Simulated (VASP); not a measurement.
# Al4Ni3Pd (P4/mmm) in VASP: notebook

The runs below take Al4Ni3Pd through vibrations by perturbation theory, single point, with PBE.

Program: VASP 6.6.1. These are calculated values, not measurements. Logs are shortened: lines on timing, memory, paths and dates and some standing lists are left out, and cuts for length are marked.

## 1. The cell of the first run

Symmetry: P4/mmm, No. 123, tetragonal system. The conventional cell has a = 4.145 Å, b = 4.145 Å, c = 5.949 Å, α = 90.00°, β = 90.00°, γ = 90.00°. Al (site symmetry 2mm) has 6 Ni at 2.51 to 2.59 Å and 2 Pd at 2.59 Å and 6 Al at 2.85 to 3.10 Å within 3.3 Å. Ni (site symmetry 4/mmm) has 8 Al at 2.51 Å and 6 Ni at 2.93 to 2.97 Å within 3.3 Å. Within 3.4 Å of Ni (site symmetry 4/mmm) lie 8 Al at 2.59 Å and 4 Pd at 2.93 Å and 2 Ni at 2.97 Å. Within 3.3 Å of Ni (site symmetry 4/mmm) lie 8 Al at 2.51 Å and 4 Ni at 2.93 Å and 2 Pd at 2.97 Å. Within 3.4 Å of Pd (site symmetry 4/mmm) lie 8 Al at 2.59 Å and 6 Ni at 2.93 to 2.97 Å.

## 2. Vibrations by perturbation theory, PBE

INCAR

```
PREC = Accurate ; ENCUT = 520
EDIFF = 1E-8 ; ISMEAR = -1
SIGMA = 0.15 ; LREAL = False
LASPH = True ; NELM = 60
ALGO = Normal ; ISIF = 2
LWAVE = False ; LCHARG = False
GGA = PE ; IBRION = 8
NSW = 1 ; KPAR = 4
```

KPOINTS

```
regular mesh
0
Gamma
  10 10 6
```

POSCAR

```
Al4Ni3Pd
1.0
    4.1451735047      0.0000000000      0.0000000000
    0.0000000000      4.1451735047      0.0000000000
    0.0000000000      0.0000000000      5.9485313855
Al Ni Pd
4 3 1
Direct
    0.5000000000      0.0000000000      0.7392214128
    0.5000000000      0.0000000000      0.2607785872
    0.0000000000      0.5000000000      0.7392214128
    0.0000000000      0.5000000000      0.2607785872
    0.0000000000      0.0000000000      0.5000000000
    0.0000000000      0.0000000000      0.0000000000
    0.5000000000      0.5000000000      0.5000000000
    0.5000000000      0.5000000000      0.0000000000
```

Potentials or basis: VASP PAW PBE potentials, release 64 (Al, Ni, Pd).

Command:

```bash
$ cat potpaw_PBE.64/Al/POTCAR potpaw_PBE.64/Ni/POTCAR potpaw_PBE.64/Pd/POTCAR > POTCAR
$ mpirun -np 4 vasp_std > vasp.out
```

OUTCAR:

```text
PREC = Accurate
   ENCUT = 520
   EDIFF = 1E-8
   ISMEAR = -1
   LREAL = False
   LASPH = True
   NELM = 60
   ISIF = 2
   GGA = PE
   IBRION = 8
   NSW = 1

 ion  position               nearest neighbor table
   1  0.500  0.000  0.739-   5 2.51   7 2.51   7 2.51   5 2.51   6 2.59   8 2.59   8 2.59   6 2.59
                             2 2.85   3 2.93   3 2.93   3 2.93   3 2.93   2 3.10
   2  0.500  0.000  0.261-   5 2.51   7 2.51   7 2.51   5 2.51   6 2.59   8 2.59   8 2.59   6 2.59
                             1 2.85   4 2.93   4 2.93   4 2.93   4 2.93   1 3.10
   3  0.000  0.500  0.739-   5 2.51   7 2.51   5 2.51   7 2.51   6 2.59   6 2.59   8 2.59   8 2.59
                             4 2.85   1 2.93   1 2.93   1 2.93   1 2.93   4 3.10
   4  0.000  0.500  0.261-   5 2.51   7 2.51   5 2.51   7 2.51   6 2.59   6 2.59   8 2.59   8 2.59
                             3 2.85   2 2.93   2 2.93   2 2.93   2 2.93   3 3.10
   5  0.000  0.000  0.500-   1 2.51   2 2.51   3 2.51   4 2.51   3 2.51   4 2.51   1 2.51   2 2.51
                             7 2.93   7 2.93   7 2.93   7 2.93   6 2.97   6 2.97
   6  0.000  0.000  0.000-   1 2.59   2 2.59   3 2.59   4 2.59   3 2.59   4 2.59   1 2.59   2 2.59
                             8 2.93   8 2.93   8 2.93   8 2.93   5 2.97   5 2.97
   7  0.500  0.500  0.500-   1 2.51   2 2.51   3 2.51   4 2.51   1 2.51   2 2.51   3 2.51   4 2.51
                             5 2.93   5 2.93   5 2.93   5 2.93   8 2.97   8 2.97
   8  0.500  0.500  0.000-   1 2.59   2 2.59   3 2.59   4 2.59   1 2.59   2 2.59   3 2.59   4 2.59
                             6 2.93   6 2.93   6 2.93   6 2.93   7 2.97   7 2.97

  LATTYP: Found a simple tetragonal cell.
 ALAT       =     4.1451735047
 C/A-ratio  =     1.4350500356

  Lattice vectors:

 A1 = (   4.1451735047,   0.0000000000,   0.0000000000)
 A2 = (   0.0000000000,   4.1451735047,   0.0000000000)
 A3 = (   0.0000000000,   0.0000000000,   5.9485313855)

Analysis of symmetry for initial positions (statically):
=====================================================================
 Subroutine PRICEL returns:
 Original cell was already a primitive cell.

 Routine SETGRP: Setting up the symmetry group for a
 simple tetragonal supercell.

 Subroutine GETGRP returns: Found 16 space group operations
 (whereof 16 operations were pure point group operations)
 out of a pool of 16 trial point group operations.

The static configuration has the point symmetry D_4h.

Analysis of symmetry for dynamics (positions and initial velocities):
=====================================================================
 Subroutine PRICEL returns:
 Original cell was already a primitive cell.

 Routine SETGRP: Setting up the symmetry group for a
 simple tetragonal supercell.

 Subroutine GETGRP returns: Found 16 space group operations
 (whereof 16 operations were pure point group operations)
[... 1028 lines left out ...]

--------------------------------------- Ionic step       25  -------------------------------------------

------------------------ aborting loop because EDIFF is reached ----------------------------------------

[... ionic steps 26 to 26 ...]

--------------------------------------- Ionic step       27  -------------------------------------------

 Free energy of the ion-electron system (eV)
  ---------------------------------------------------
  ---------------------------------------------------
  free energy    TOTEN  =        -0.26713184 eV

  energy without entropy =       -0.26713184

------------------------ aborting loop because EDIFF is reached ----------------------------------------

 INTERNAL STRAIN TENSOR  FOR ION    8  DIRECTION 3   (eV/Angst):
 -----------------------------------------------------------------------------
     0.00525  0.00000 -0.00000
     0.00000  0.00525  0.00000
    -0.00000  0.00000  0.00273

 INTERNAL STRAIN TENSOR FOR ION    8 for displacements in x,y,z  (eV/Angst):
          X           Y           Z          XY          YZ          ZX
  --------------------------------------------------------------------------------
  x     0.00000     0.00000     0.00000     0.00000     0.00000     0.00000
  y     0.00000     0.00000     0.00000     0.00000     0.00000     0.00000
  z     0.00000     0.00000     0.00000     0.00000     0.00000     0.00000

 SECOND DERIVATIVES (NOT SYMMETRIZED)
 ------------------------------------
               1X          1Y          1Z          2X          2Y          2Z          3X          3Y          3Z          4X          4Y          4Z          5X          5Y          5Z          6X          6Y          6Z          7X          7Y          7Z          8X          8Y          8Z
  1X    -6.479254    0.000000    0.000000    0.332785    0.000000    0.000000    1.875134    0.000000    0.000000    0.122955    0.000000    0.000000    2.732340    0.000000    0.000000    1.658269    0.000000    0.000000    0.000904    0.000000    0.000000   -0.243134    0.000000    0.000000
  1Y     0.000000   -8.595527    0.000000    0.000000    0.476024    0.000000    0.000000    1.875908    0.000000    0.000000    0.122986    0.000000    0.000000    0.060290    0.000000    0.000000    0.151287    0.000000    0.000000    2.747242    0.000000    0.000000    3.161790    0.000000
  1Z     0.000000    0.000000   -8.149918    0.000000    0.000000    2.599491    0.000000    0.000000   -0.383757    0.000000    0.000000    0.701421    0.000000    0.000000    1.327234    0.000000    0.000000    0.975523    0.000000    0.000000    1.291558    0.000000    0.000000    1.638447
  2X     0.332785    0.000000    0.000000   -6.479254    0.000000    0.000000    0.122955    0.000000    0.000000    1.875134    0.000000    0.000000    2.732340    0.000000    0.000000    1.658269    0.000000    0.000000    0.000904    0.000000    0.000000   -0.243134    0.000000    0.000000
  2Y     0.000000    0.476024    0.000000    0.000000   -8.595527    0.000000    0.000000    0.122986    0.000000    0.000000    1.875908    0.000000    0.000000    0.060290    0.000000    0.000000    0.151287    0.000000    0.000000    2.747242    0.000000    0.000000    3.161790    0.000000
  2Z     0.000000    0.000000    2.599491    0.000000    0.000000   -8.149918    0.000000    0.000000    0.701421    0.000000    0.000000   -0.383757    0.000000    0.000000    1.327234    0.000000    0.000000    0.975523    0.000000    0.000000    1.291558    0.000000    0.000000    1.638447
  3X     1.875908    0.000000    0.000000    0.122986    0.000000    0.000000   -8.595527    0.000000    0.000000    0.476024    0.000000    0.000000    0.060290    0.000000   -0.000000    0.151287    0.000000    0.000000    2.747242    0.000000   -0.000000    3.161790    0.000000   -0.000000
  3Y     0.000000    1.875134    0.000000    0.000000    0.122955    0.000000    0.000000   -6.479254   -0.000000    0.000000    0.332785    0.000000    0.000000    2.732340   -0.000000    0.000000    1.658269    0.000000    0.000000    0.000904   -0.000000    0.000000   -0.243134    0.000000
  3Z     0.000000    0.000000   -0.383757    0.000000    0.000000    0.701421    0.000000    0.000000   -8.149918    0.000000    0.000000    2.599491    0.000000    0.000000    1.327234    0.000000    0.000000    0.975523    0.000000    0.000000    1.291558    0.000000    0.000000    1.638447
  4X     0.122986    0.000000    0.000000    1.875908    0.000000    0.000000    0.476024    0.000000    0.000000   -8.595527    0.000000    0.000000    0.060290    0.000000   -0.000000    0.151287    0.000000    0.000000    2.747242    0.000000   -0.000000    3.161790    0.000000   -0.000000
  4Y     0.000000    0.122955    0.000000    0.000000    1.875134    0.000000    0.000000    0.332785    0.000000    0.000000   -6.479254   -0.000000    0.000000    2.732340   -0.000000    0.000000    1.658269    0.000000    0.000000    0.000904   -0.000000    0.000000   -0.243134    0.000000
  4Z     0.000000    0.000000    0.701421    0.000000    0.000000   -0.383757    0.000000    0.000000    2.599491    0.000000    0.000000   -8.149918    0.000000    0.000000    1.327234    0.000000    0.000000    0.975523    0.000000    0.000000    1.291558    0.000000    0.000000    1.638447
  5X     2.737322    0.000000    0.000000    2.737322   -0.000000    0.000000    0.066582    0.000000    0.000000    0.066582    0.000000    0.000000   -5.697562    0.000000    0.000000   -0.288676    0.000000    0.000000    0.093984    0.000000    0.000000    0.284446    0.000000    0.000000
  5Y    -0.000000    0.066582    0.000000   -0.000000    0.066582    0.000000    0.000000    2.737322    0.000000    0.000000    2.737322    0.000000    0.000000   -5.697562    0.000000    0.000000   -0.288676    0.000000    0.000000    0.093984    0.000000    0.000000    0.284446    0.000000
  5Z     0.000000    0.000000    1.321662    0.000000    0.000000    1.321662   -0.000000    0.000000    1.321662   -0.000000    0.000000    1.321662    0.000000   -0.000000   -5.857136    0.000000    0.000000   -0.086040    0.000000    0.000000   -0.373448    0.000000    0.000000    1.029974
  6X     1.660196   -0.000000    0.000000    1.660196    0.000000    0.000000    0.159485   -0.000000    0.000000    0.159485    0.000000    0.000000   -0.288535   -0.000000    0.000000   -4.981795   -0.000000    0.000000    0.290293   -0.000000    0.000000    1.340676   -0.000000    0.000000
  6Y     0.000000    0.159485    0.000000   -0.000000    0.159485    0.000000    0.000000    1.660196    0.000000   -0.000000    1.660196    0.000000    0.000000   -0.288535    0.000000    0.000000   -4.981795    0.000000    0.000000    0.290293    0.000000    0.000000    1.340676    0.000000
  6Z    -0.000000    0.000000    0.976897   -0.000000   -0.000000    0.976897    0.000000    0.000000    0.976897    0.000000   -0.000000    0.976897    0.000000    0.000000   -0.084398    0.000000    0.000000   -4.177744    0.000000    0.000000    0.986369    0.000000    0.000000   -0.631814
  7X     0.007110    0.000000    0.000000    0.007110   -0.000000    0.000000    2.752256   -0.000000    0.000000    2.752256    0.000000    0.000000    0.094023   -0.000000    0.000000    0.291166   -0.000000    0.000000   -5.467110   -0.000000    0.000000   -0.436812   -0.000000    0.000000
  7Y     0.000000    2.752256    0.000000   -0.000000    2.752256    0.000000   -0.000000    0.007110    0.000000    0.000000    0.007110    0.000000    0.000000    0.094023    0.000000    0.000000    0.291166    0.000000    0.000000   -5.467110    0.000000    0.000000   -0.436812    0.000000
  7Z     0.000000   -0.000000    1.289788   -0.000000    0.000000    1.289788    0.000000    0.000000    1.289788    0.000000    0.000000    1.289788   -0.000000    0.000000   -0.372954   -0.000000    0.000000    0.985464    0.000000   -0.000000   -6.705909   -0.000000    0.000000    0.934248
  8X    -0.239052    0.000000    0.000000   -0.239052    0.000000    0.000000    3.160851   -0.000000    0.000000    3.160851   -0.000000    0.000000    0.278651    0.000000    0.000000    1.334757    0.000000    0.000000   -0.441271    0.000000    0.000000   -7.015735    0.000000    0.000000
  8Y     0.000000    3.160851    0.000000    0.000000    3.160851    0.000000   -0.000000   -0.239052    0.000000   -0.000000   -0.239052    0.000000    0.000000    0.278651    0.000000    0.000000    1.334757    0.000000    0.000000   -0.441271    0.000000    0.000000   -7.015735    0.000000
  8Z     0.000000    0.000000    1.636178    0.000000    0.000000    1.636178    0.000000   -0.000000    1.636178    0.000000   -0.000000    1.636178   -0.000000    0.000000    1.030947    0.000000    0.000000   -0.627012   -0.000000    0.000000    0.938323    0.000000    0.000000   -7.886969

 Eigenvectors and eigenvalues of the dynamical matrix
 ----------------------------------------------------

   1 f  =   10.353764 THz    65.054619 2PiTHz  345.364398 cm-1    42.819709 meV
             X         Y         Z           dx          dy          dz
      2.072587  0.000000  4.397282     0.000000    0.000000   -0.500000
      2.072587  0.000000  1.551250     0.000000    0.000000    0.500000
      0.000000  2.072587  4.397282    -0.000000   -0.000000   -0.500000
      0.000000  2.072587  1.551250    -0.000000   -0.000000    0.500000
      0.000000  0.000000  2.974266    -0.000000    0.000000    0.000000
      0.000000  0.000000  0.000000    -0.000000    0.000000    0.000000
      2.072587  2.072587  2.974266     0.000000   -0.000000    0.000000
      2.072587  2.072587  0.000000     0.000000   -0.000000    0.000000
[... 243 lines left out ...]
  24 f/i=    0.008199 THz     0.051513 2PiTHz    0.273475 cm-1     0.033907 meV
             X         Y         Z           dx          dy          dz
      2.072587  0.000000  4.397282    -0.180577   -0.191420   -0.000000
      2.072587  0.000000  1.551250    -0.180577   -0.191420   -0.000000
      0.000000  2.072587  4.397282    -0.180699   -0.191290   -0.000000
      0.000000  2.072587  1.551250    -0.180699   -0.191290   -0.000000
      0.000000  0.000000  2.974266    -0.265705   -0.281469   -0.000000
      0.000000  0.000000  0.000000    -0.265726   -0.281492   -0.000000
      2.072587  2.072587  2.974266    -0.265768   -0.281536   -0.000000
      2.072587  2.072587  0.000000    -0.358958   -0.380255   -0.000000

--------------------------------------------------------------------------------------------------------

 ELASTIC MODULI CONTR FROM IONIC RELAXATION (kBar)
 Direction    XX          YY          ZZ          XY          YZ          ZX
 --------------------------------------------------------------------------------
 XX         -22.3889     12.9897      7.9419      0.0000     -0.0000     -0.0000
 YY          12.9897    -22.3889      7.9419      0.0000      0.0000     -0.0000
 ZZ           7.9419      7.9419    -13.4209      0.0000     -0.0000      0.0000
 XY           0.0000      0.0000      0.0000      0.0000      0.0000      0.0000
 YZ          -0.0000      0.0000     -0.0000      0.0000    -20.1124     -0.0000
 ZX          -0.0000     -0.0000      0.0000      0.0000     -0.0000    -20.1520
 --------------------------------------------------------------------------------
```

Run time: 24 min. Hardware: 4 MPI ranks of Intel Xeon 6975P-C (Granite Rapids), shared host; peak memory 1.2 GiB.

What came out:

```
Highest phonon frequency at Γ : 345 cm⁻¹
```

Phonon frequencies in cm⁻¹ (negative: imaginary):
```tsv
q point	frequencies
(0.000, 0.000, 0.000)	0 0 0 115 115 129 141 141 155 155 164 182 243 243 243 267 267 272 312 318 318 329 329 345
```

Spin polarisation is off, so any magnetic state and its effect on volume and gap are missing.

(Continued in part 2 of 2.)
